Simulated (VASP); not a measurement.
The system is Si3N4.

```
Si N
1.0
     7.66339    0.00000    0.00000
    -3.83169    6.63669    0.00000
     0.00000    0.00000    2.92614
Si N
6 8
Cartesian
  -1.3901 5.4752 2.1946
  2.2267 1.5337 0.7315
  4.0466 3.9415 0.7315
  -0.2149 2.6952 2.1946
  1.6050 5.1030 2.1946
  5.2218 1.1615 0.7315
  0.0000 4.4245 2.1946
  3.8317 2.2122 0.7315
  4.8600 4.4465 2.1946
  -1.4208 6.4321 0.7315
  2.4491 4.6511 0.7315
  1.3826 1.9856 2.1946
  -1.0283 2.1901 0.7315
  5.2525 0.2046 2.1946
```

Base run:

| Item | Value |
| --- | --- |
| Program | VASP 6.6.1 |
| Functional | PBE |
| Potentials or basis | VASP PAW PBE potentials, release 64 (Si, N) |
| Cutoff | 600 eV |
| k mesh | 1 × 1 × 2, shifted |
| Occupations | fermi-dirac, width 0.01 eV |
| Spin | no spin polarisation |

Its results: band gap on the k mesh 5.33 eV (least direct gap 5.61 eV); pressure -0.2 GPa; largest force 0.032 eV/Å.

Problem. The run is repeated on the same cell with these changes: functional from PBE to B3LYP; cutoff from 600 eV to 520 eV; further incar settings from ALGO = Normal; EDIFF = 1e-06; NBANDS = 45; ISYM = 0 to ALGO = Normal; EDIFF = 1e-06; NBANDS = 45. What comes out?

Solution. Band gap on the k mesh 7.33 eV (least direct gap 7.64 eV); pressure -2.7 GPa; largest force 0.045 eV/Å.

Caveats: a shifted mesh leaves out Γ, where band edges can lie; the PAW data sets were made with another functional, which shifts forces and pressure a little (at least some runs).

A k mesh can miss the band edges.

Wall-clock times with 14 atoms in the input: PBE single point, 2.2 min; B3LYP single point, 8.5 min. They ran on one MPI rank of Intel Xeon (Emerald Rapids). Launch command: `mpirun -np 1 vasp_std > vasp.out`. This isn't a like-for-like benchmark. The hosts were shared with other jobs, which can slow a run.
